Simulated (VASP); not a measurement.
# Al4FeCo3 in VASP: a series of runs

Al4FeCo3 is run at these levels: PBE; tasks: single point.

Everything below comes from runs of VASP 6.6.1. Logs are shortened: lines on timing, memory, paths and dates and some standing lists are left out, and cuts for length are marked.

### Step 1. The cell of the first run

Symmetry: Im-3m, No. 229, cubic system. The conventional cell has a = 5.708 Å, b = 5.708 Å, c = 5.708 Å, α = 90.00°, β = 90.00°, γ = 90.00°. Al (site symmetry -3m) has 2 Fe at 2.47 Å and 6 Co at 2.47 Å and 6 Al at 2.85 Å within 3.3 Å. Fe (site symmetry m-3m) has 8 Al at 2.47 Å and 6 Co at 2.85 Å within 3.3 Å. Within 3.3 Å of Co (site symmetry 4/mmm) lie 8 Al at 2.47 Å and 2 Fe at 2.85 Å and 4 Co at 2.85 Å.

### Step 2. Single point, PBE

Contents of INCAR:

```
  ALGO = Normal
  EDIFF = 1E-7
  ENCUT = 520
  GGA = PE
  ISIF = 2
  ISMEAR = 0
  LASPH = True
  LCHARG = True
  LELF = True
  LREAL = False
  LVHAR = True
  LWAVE = False
  NBANDS = 34
  NELM = 60
  PREC = Accurate
  SIGMA = 0.1
```

Contents of KPOINTS:

```
k-points
0
Gamma
  4 4 4
```

Contents of POSCAR:

```
Al4FeCo3
1.0
   -2.8541907000      2.8541907000      2.8541907000
    2.8541907000     -2.8541907000      2.8541907000
    2.8541907000      2.8541907000     -2.8541907000
Al Fe Co
4 1 3
Direct
    0.0000000000      0.5000000000      0.0000000000
    0.5000000000      0.5000000000      0.5000000000
    0.0000000000      0.0000000000      0.5000000000
    0.5000000000      0.0000000000      0.0000000000
    0.0000000000      0.0000000000      0.0000000000
    0.5000000000      0.0000000000      0.5000000000
    0.5000000000      0.5000000000      0.0000000000
    0.0000000000      0.5000000000      0.5000000000
```

Potentials or basis: VASP PAW PBE potentials, release 64 (Al, Fe, Co).

Launch:

```
$ cat potpaw_PBE.64/Al/POTCAR potpaw_PBE.64/Fe/POTCAR potpaw_PBE.64/Co/POTCAR > POTCAR
$ mpirun -np 1 vasp_std > vasp.out
```

OUTCAR:

```text
EDIFF = 1E-7
   ENCUT = 520
   GGA = PE
   ISIF = 2
   ISMEAR = 0
   LASPH = True
   LREAL = False
   NELM = 60
   PREC = Accurate

 ion  position               nearest neighbor table
   1  0.000  0.500  0.000-   5 2.47   6 2.47   7 2.47   8 2.47   8 2.47   5 2.47   7 2.47   6 2.47
                             4 2.85   3 2.85   2 2.85   2 2.85   4 2.85   3 2.85
   2  0.500  0.500  0.500-   5 2.47   6 2.47   7 2.47   8 2.47   7 2.47   6 2.47   8 2.47   5 2.47
                             4 2.85   4 2.85   1 2.85   1 2.85   3 2.85   3 2.85
   3  0.000  0.000  0.500-   5 2.47   6 2.47   7 2.47   8 2.47   5 2.47   8 2.47   6 2.47   7 2.47
                             4 2.85   1 2.85   1 2.85   4 2.85   2 2.85   2 2.85
   4  0.500  0.000  0.000-   5 2.47   6 2.47   7 2.47   8 2.47   6 2.47   7 2.47   5 2.47   8 2.47
                             3 2.85   2 2.85   1 2.85   3 2.85   1 2.85   2 2.85
   5  0.000  0.000  0.000-   1 2.47   2 2.47   3 2.47   4 2.47   3 2.47   1 2.47   4 2.47   2 2.47
                             7 2.85   8 2.85   8 2.85   6 2.85   7 2.85   6 2.85
   6  0.500  0.000  0.500-   1 2.47   2 2.47   3 2.47   4 2.47   4 2.47   2 2.47   3 2.47   1 2.47
                             7 2.85   7 2.85   8 2.85   5 2.85   8 2.85   5 2.85
   7  0.500  0.500  0.000-   1 2.47   2 2.47   3 2.47   4 2.47   2 2.47   4 2.47   1 2.47   3 2.47
                             6 2.85   6 2.85   8 2.85   8 2.85   5 2.85   5 2.85
   8  0.000  0.500  0.500-   1 2.47   2 2.47   3 2.47   4 2.47   1 2.47   3 2.47   2 2.47   4 2.47
                             6 2.85   5 2.85   7 2.85   7 2.85   6 2.85   5 2.85

  LATTYP: Found a body centered cubic cell.
 ALAT       =     5.7083814000

  Lattice vectors:

 A1 = (  -2.8541907000,   2.8541907000,   2.8541907000)
 A2 = (   2.8541907000,  -2.8541907000,   2.8541907000)
 A3 = (   2.8541907000,   2.8541907000,  -2.8541907000)

Analysis of symmetry for initial positions (statically):
=====================================================================
 Subroutine PRICEL returns:
 Original cell was already a primitive cell.

 Routine SETGRP: Setting up the symmetry group for a
 body centered cubic supercell.

 Subroutine GETGRP returns: Found 48 space group operations
 (whereof 48 operations were pure point group operations)
 out of a pool of 48 trial point group operations.

The static configuration has the point symmetry O_h .

Analysis of symmetry for dynamics (positions and initial velocities):
=====================================================================
 Subroutine PRICEL returns:
 Original cell was already a primitive cell.

 Routine SETGRP: Setting up the symmetry group for a
 body centered cubic supercell.
[... 109 lines left out ...]
   TEBEG  =    0.0;   TEEND  =   0.0 temperature during run
   PSTRESS=    0.0 pullay stress
   NELECT =      47.0000    total number of electrons
   NUPDOWN=      -1.0000    fix difference up-down
   EMIN   =  10.00;   EMAX   =-10.00  energy-range for DOS
   EFERMI =   0.00;   METHOD = LEGACY
   ISMEAR =     0;   SIGMA  =   0.10  broadening in eV -4-tet -1-fermi 0-gaus
   EFERMI_NEDOS =   21; number of points for ismear=-14 and -15
   IALGO  =     38    algorithm
   IMIX   =      4    mixing-type and parameters
     AMIX     =   0.40;   BMIX     =  1.00
     AMIX_MAG =   1.60;   BMIX_MAG =  1.00
  volume/ion in A,a.u.               =      11.63        78.45
  Fermi-wavevector in a.u.,A,eV,Ry     =   1.303981  2.464166 23.134876  1.700365
  Thomas-Fermi vector in A             =   2.434947
   LORBIT       =      0    0 simple, 1 ext, 2 COOP (PROOUT), +10 PAW based schemes
   GGA     = PE    functional components
   LHFCALC =     F    Hartree Fock is set to
   AEXX    =    0.0000 exact exchange contribution
   IVDW    =     0    specifies the selected vdW correction
   LEPSILON=     F    determine dielectric tensor
   LRPA    =     F    only Hartree local field effects (RPA)
 non-spin polarized calculation
 Gauss-broadening in eV      SIGMA  =   0.10
  energy-cutoff  :      520.00
  volume of cell :       93.01
 maximum number of plane-waves:      2528
 NGX is ok and might be reduce to    40
   NGX = 19   NGY = 19   NGZ = 19

 number of electron      46.9999981 magnetization

 Free energy of the ion-electron system (eV)
  ---------------------------------------------------
  ext. energy  EPLUGINS =         0.00000000
  ---------------------------------------------------
  free energy    TOTEN  =       -48.82937638 eV

  energy without entropy =      -48.82489990  energy(sigma->0) =      -48.82713814

 E-fermi :   9.6472     XC(G=0): -12.2434

 val. band max:        9.4990845901   @ k =   0.5000   0.5000   0.5000
 cond. band min:       9.7156273311   @ k =   0.5000   0.0000   0.0000
 fundamental gap:      0.2165427410
 Fermi energy:         9.6471841487

 k-point     1 :       0.0000    0.0000    0.0000
  band No.  band energies     occupation
      1      -0.9705      2.00000
      2       4.8020      2.00000
      3       4.8020      2.00000
      4       4.8020      2.00000
      5       6.9811      2.00000
      6       6.9811      2.00000
[... 285 lines left out ...]
     33      15.4888      0.00000
     34      18.4191      0.00000

------------------------ aborting loop because EDIFF is reached ----------------------------------------

  FORCE on cell =-STRESS in cart. coord.  units (eV):
  Direction    XX          YY          ZZ          XY          YZ          ZX
  --------------------------------------------------------------------------------------
  -------------------------------------------------------------------------------------
  Total       -0.1034509     -0.1034509     -0.1034509      0.0000000      0.0000000     -0.0000000
  in kB       -1.7821158     -1.7821158     -1.7821158      0.0000000      0.0000000     -0.0000000
  external PRESSURE =      -1.7821158 kB  Pullay stress =       0.0000000 kB

 VOLUME and BASIS-vectors are now :
 -----------------------------------------------------------------------------
  energy-cutoff  :      520.00
  volume of cell :       93.01
      direct lattice vectors                 reciprocal lattice vectors
    -2.854190700  2.854190700  2.854190700     0.000000000  0.175181007  0.175181007
     2.854190700 -2.854190700  2.854190700     0.175181007  0.000000000  0.175181007
     2.854190700  2.854190700 -2.854190700     0.175181007  0.175181007  0.000000000

 POSITION                                       TOTAL-FORCE (eV/Angst)
 -----------------------------------------------------------------------------------
      1.42710     -1.42710      1.42710        -0.000000     -0.000000      0.000000
      1.42710      1.42710      1.42710         0.000000     -0.000000      0.000000
      1.42710      1.42710     -1.42710         0.000000     -0.000000      0.000000
     -1.42710      1.42710      1.42710         0.000000     -0.000000      0.000000
      0.00000      0.00000      0.00000         0.000000     -0.000000      0.000000
      0.00000      2.85419      0.00000        -0.000000      0.000000     -0.000000
      0.00000      0.00000      2.85419         0.000000      0.000000     -0.000000
      2.85419      0.00000      0.00000        -0.000000      0.000000     -0.000000
 -----------------------------------------------------------------------------------
    total drift:                               -0.000000     -0.000000      0.000000

  FREE ENERGIE OF THE ION-ELECTRON SYSTEM (eV)
  ---------------------------------------------------
  free  energy   TOTEN  =       -48.8293763842 eV

  energy  without entropy=      -48.8248998955  energy(sigma->0) =      -48.82713814
```

OSZICAR:

```text
N       E                     dE             d eps       ncg     rms          rms(c)
DAV:   1     0.297149882857E+03    0.29715E+03   -0.19355E+04   544   0.151E+03
DAV:   2    -0.343108883761E+02   -0.33146E+03   -0.31197E+03   544   0.330E+02
DAV:   3    -0.549502872836E+02   -0.20639E+02   -0.18832E+02   578   0.103E+02
DAV:   4    -0.556429470175E+02   -0.69266E+00   -0.68290E+00   734   0.172E+01
DAV:   5    -0.556678893764E+02   -0.24942E-01   -0.24916E-01   740   0.337E+00    0.256E+01
DAV:   6    -0.658809789402E+02   -0.10213E+02   -0.14496E+02   634   0.152E+02    0.373E+01
DAV:   7    -0.512273652656E+02    0.14654E+02   -0.66538E+01   634   0.122E+02    0.178E+01
DAV:   8    -0.490808550611E+02    0.21465E+01   -0.76995E+00   752   0.589E+01    0.747E+00
DAV:   9    -0.489065700007E+02    0.17429E+00   -0.13334E+00   788   0.167E+01    0.341E+00
DAV:  10    -0.488397283803E+02    0.66842E-01   -0.18675E-01   770   0.674E+00    0.165E+00
DAV:  11    -0.488322914379E+02    0.74369E-02   -0.47132E-02   660   0.224E+00    0.575E-01
DAV:  12    -0.488302340471E+02    0.20574E-02   -0.39653E-03   646   0.817E-01    0.329E-01
DAV:  13    -0.488293953761E+02    0.83867E-03   -0.13052E-03   870   0.434E-01    0.896E-02
DAV:  14    -0.488293772396E+02    0.18136E-04   -0.32452E-04   730   0.161E-01    0.413E-02
DAV:  15    -0.488293793255E+02   -0.20859E-05   -0.28272E-05   626   0.439E-02    0.162E-02
DAV:  16    -0.488293761550E+02    0.31705E-05   -0.76399E-06   882   0.380E-02    0.289E-03
DAV:  17    -0.488293764177E+02   -0.26271E-06   -0.14204E-06   608   0.999E-03    0.301E-03
DAV:  18    -0.488293763842E+02    0.33434E-07   -0.12614E-07   346   0.331E-03
   1 F= -.48829376E+02 E0= -.48827138E+02  d E =-.447649E-02
```

stdout:

```text
POSCAR found type information on POSCAR AlFeCo
 POSCAR found :  3 types and       8 ions
 scaLAPACK will be used
 LDA part: xc-table for (Slater+PW92), standard interpolation
 POSCAR, INCAR and KPOINTS ok, starting setup
 FFT: planning ... GRIDC
 FFT: planning ... GRID_SOFT
 FFT: planning ... GRID
 WAVECAR not read
 entering main loop
```

Wall time 27 s (1 thread of AMD EPYC 9R45 (Zen 5), shared host); peak memory 0.21 GiB.

What came out:

```yaml
Free_energy: -48.8294 eV
Pressure: -0.2 GPa
Band_gap_on_the_k_mesh: zero (an odd number of electrons rules out a gap without spin polarisation)
```

Caveat: the k points lie up to 0.39 Å⁻¹ apart, too coarse for converged energies and pressures of a metal; the run has no spin polarisation. Spin polarisation is off, so any magnetic state and its effect on volume and gap are missing.

### Step 3. Single point, PBE

Contents of INCAR:

```
PREC = Accurate
ENCUT = 520
EDIFF = 1E-6
ISMEAR = 0
SIGMA = 0.2
LREAL = False
LASPH = True
NELM = 60
ALGO = Normal
ISIF = 2
LWAVE = False
LCHARG = False
GGA = PE
NBANDS = 34
```

Contents of KPOINTS:

```
Automatic mesh
0
Gamma
  6 6 6
```

Edit POSCAR of step 2 so:

```diff
@@ -8,5 +8,5 @@
 Direct
-    0.0000000000      0.5000000000      0.0000000000
+    0.0000000000      0.5000000000      1.0000000000
     0.5000000000      0.5000000000      0.5000000000
-    0.0000000000      0.0000000000      0.5000000000
+    1.0000000000      1.0000000000      0.5000000000
     0.5000000000      0.0000000000      0.0000000000
```

Potentials or basis: VASP PAW PBE potentials, release 64 (Al, Fe, Co).

Launch:

```
$ cat potpaw_PBE.64/Al/POTCAR potpaw_PBE.64/Fe/POTCAR potpaw_PBE.64/Co/POTCAR > POTCAR
$ mpirun -np 1 vasp_std > vasp.out
```

It took 43 s on 1 thread of AMD EPYC 9R45 (Zen 5), shared host; peak memory 0.23 GiB.

The run converged. Its results:

```yaml
Free_energy: -48.7961 eV
Pressure: 0.0 GPa
Band_gap_on_the_k_mesh: zero (an odd number of electrons rules out a gap without spin polarisation)
```

Levels at points of the mesh, in eV from the Fermi level:
```
           k point  band 22  band 23  band 24  band 25  band 26  band 27
(0.00, 0.00, 0.00)    -0.29    -0.29    -0.29     0.05     0.36     0.36
(0.50, 0.00, 0.00)    -0.66    -0.30     0.02     0.55     0.98     2.05
(0.50, 0.50, 0.50)     0.19     0.19     0.52     0.90     0.90     2.79
```

Caveat: the run has no spin polarisation. Spin polarisation is off, so any magnetic state and its effect on volume and gap are missing.

(Continued in part 2 of 2.)

The gap in the log of VASP goes by the Fermi energy; the results here count the filled bands.